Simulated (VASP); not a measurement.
Set up this calculation in VASP 6.6.1, as the native input.

| Quantity | Value |
| --- | --- |
| Task | single point |
| Functional | PBE |
| Potentials or basis | VASP PAW PBE potentials, release 64 (Ti_sv, S, Se) |
| Cutoff | 400 eV |
| k mesh | 6 × 6 × 1 |
| Occupations | methfessel-paxton, width 0.001 eV |
| Spin | no spin polarisation |
| Dipole correction | yes |
| Further INCAR settings | ALGO = Normal; EDIFF = 1e-06; NBANDS = 19; NELMDL = -8 |

The structure of TiSeS lies in POSCAR:

```
TiSeS
1.0
    3.4883652942      0.0000000000      0.0000000000
   -1.7441826471      3.0210129625      0.0000000000
    0.0000000000      0.0000000000     30.3017340928
Ti S Se
1 1 1
Direct
    0.0000000000      0.0000000000      0.2999496141
    0.3333333333      0.6666666667      0.3436944745
    0.6666666667      0.3333333333      0.2473940256
```

These files were run (other wordings do the same):

INCAR

```
SYSTEM = TiSeS
PREC = Accurate ; ENCUT = 400
EDIFF = 1E-6 ; ISMEAR = 1
SIGMA = 0.001 ; LREAL = .False.
LASPH = .True. ; NELM = 120
ALGO = Normal ; ISIF = 2
LWAVE = .False. ; LCHARG = .False.
LDIPOL = .True. ; IDIPOL = 3
DIPOL = 0.5 0.5 0.297 ; GGA = PE
NBANDS = 19 ; GGA_COMPAT = .False.
NELMDL = -8
```

KPOINTS

```
regular mesh
0
Gamma
  6 6 1
  0 0 0
```

Potentials or basis: VASP PAW PBE potentials, release 64 (Ti_sv, S, Se).

The run is started by

```bash
$ cat potpaw_PBE.64/Ti_sv/POTCAR potpaw_PBE.64/S/POTCAR potpaw_PBE.64/Se/POTCAR > POTCAR
$ mpirun -np 1 vasp_std > vasp.out
```

It gave:

- Largest force: 0.374 eV/Å
- Band gap on the k mesh: zero (bands 12 and 13 overlap by 0.19 eV)

It took 49 s on 1 thread of Intel Xeon 8481C, on a shared host, peak memory 0.33 GiB.
